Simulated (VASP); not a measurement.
Write the native input for VASP 6.6.1 that does the following.

```
Task                   : single point
Functional             : LDA
Potentials or basis    : VASP PAW LDA potentials, release 64 (Sn_d, O)
Cutoff                 : 520 eV
k mesh                 : 6 × 6 × 8
Occupations            : gaussian, width 0.05 eV
Spin                   : no spin polarisation
Dipole correction      : no
Further INCAR settings : ALGO = Normal; EDIFF = 1e-06; NBANDS = 35
```

The structure of SnO2 lies in POSCAR:

```
SnO2
1.0
    4.9337286921      0.0000000000      0.0000000000
    0.0000000000      4.5116553947      0.0000000000
    0.0000000000      0.0000000000      3.1900194031
Sn O
2 4
Direct
    0.5000000000      0.5000000000      0.5000000000
    0.0000000000      0.0000000000      0.0000000000
    0.3055669669      0.3065721211      0.0000000000
    0.8055669669      0.1934278789      0.5000000000
    0.1944330331      0.8065721211      0.5000000000
    0.6944330331      0.6934278789      0.0000000000
```

This cell differs from its parent crystal: strain +0.0450 x Voigt [1, -1, 0, 0, 0, 0].

The input as run:

INCAR

```
PREC = Accurate
ENCUT = 520
EDIFF = 1E-6
ISMEAR = 0
SIGMA = 0.05
LREAL = False
LASPH = True
NELM = 80
ALGO = Normal
ISIF = 2
LWAVE = False
LCHARG = False
GGA = CA
NBANDS = 35
```

KPOINTS

```
regular mesh
0
Gamma
  6 6 8
```

Potentials or basis: VASP PAW LDA potentials, release 64 (Sn_d, O).

Run with:

```bash
$ cat potpaw_LDA.64/Sn_d/POTCAR potpaw_LDA.64/O/POTCAR > POTCAR
$ mpirun -np 1 vasp_std > vasp.out
```

It gave:

```
Pressure               : 1.1 GPa
Largest force          : 0.066 eV/Å
Band gap on the k mesh : 1.15 eV
```

Caveat: the cell differs from its parent crystal (strain +0.0450 x Voigt [1, -1, 0, 0, 0, 0]); the stress differs along the axes, from -3 to 4 GPa; spin-orbit coupling is left out, which moves the levels of the heavy elements.

Run time: 60 s on 1 thread of Intel(R) Xeon(R) 6975P-C (Granite Rapids), on a shared host, peak memory 0.26 GiB.
